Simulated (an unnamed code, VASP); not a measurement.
## Hf: VASP beside the unnamed code

File INCAR:

```
SYSTEM = Hf
PREC = Accurate
ENCUT = 520
EDIFF = 1E-7
ISMEAR = -1
SIGMA = 0.1
LREAL = .FALSE.
LASPH = .TRUE.
NELM = 60
ALGO = Normal
ISIF = 2
LWAVE = .FALSE.
LCHARG = .FALSE.
GGA = PE
NBANDS = 28
```

The input KPOINTS:

```
Automatic mesh
0
G
  15 15 4
  0 0 0
```

POSCAR

```
Hf
1.0
    3.3229011373      0.0000000000      0.0000000000
   -1.6614505686      2.8777167992      0.0000000000
    0.0000000000      0.0000000000     10.6276451243
Hf
4
Direct
    1.0000000000      1.0000000000      1.0000000000
    1.0000000000      1.0000000000      0.5000000000
    0.3333333333      0.6666666667      0.2500000000
    0.6666666667      0.3333333333      0.7500000000
```

Input for the unnamed code:

```yaml
crystal:
  lattice:
    - [3.3229011373, 0.0, 0.0]
    - [-1.6614505686, 2.8777167992, 0.0]
    - [0.0, 0.0, 10.6276451243]
  atoms:
    - { symbol: Hf, position: [1.0, 1.0, 1.0] }
    - { symbol: Hf, position: [1.0, 1.0, 0.5] }
    - { symbol: Hf, position: [0.3333333333, 0.6666666667, 0.25] }
    - { symbol: Hf, position: [0.6666666667, 0.3333333333, 0.75] }
hamiltonian:
  xc: pbe
  pseudopotentials:
    kind: paw
    paw:
      Hf: "pseudopotentials/Hf.paw"
basis:
  ecutwfc: 420
  fft_grid_basis: typed
kpoints:
  mp_grid: { grid: [15, 15, 4], shift: [0, 0, 0] }
magnetization:
  spin_polarized: false
scf:
  occupations: { method: fermi_dirac, width: 0.1 }
output:
  stress: true
```

Alike in both runs: task single point; functional PBE; k mesh 15 × 15 × 4; occupations fermi-dirac, width 0.1 eV; no spin polarisation.

```csv
,VASP,unnamed code
version,VASP 6.6.1,unnamed code
potentials or method,"VASP PAW PBE potentials, release 64 (Hf_pv)","plane waves (420 eV) with PAW, scalar-relativistic"
plane-wave cutoff (eV),520,420
valence electrons in the cell,40,104
```

|  | VASP | unnamed code | unnamed code less VASP |
| --- | --- | --- | --- |
| pressure (GPa) | -10.2 | -9.8 | +0.40 |
| traceless stress, the component that is largest in VASP (GPa) | 0.06 | 0.09 | +0.038 |

VASP's potentials hold 40 valence electrons a cell and the unnamed code's 104, so a difference there can come from the potentials and not from the codes.

Neither program's run includes spin-orbit coupling.
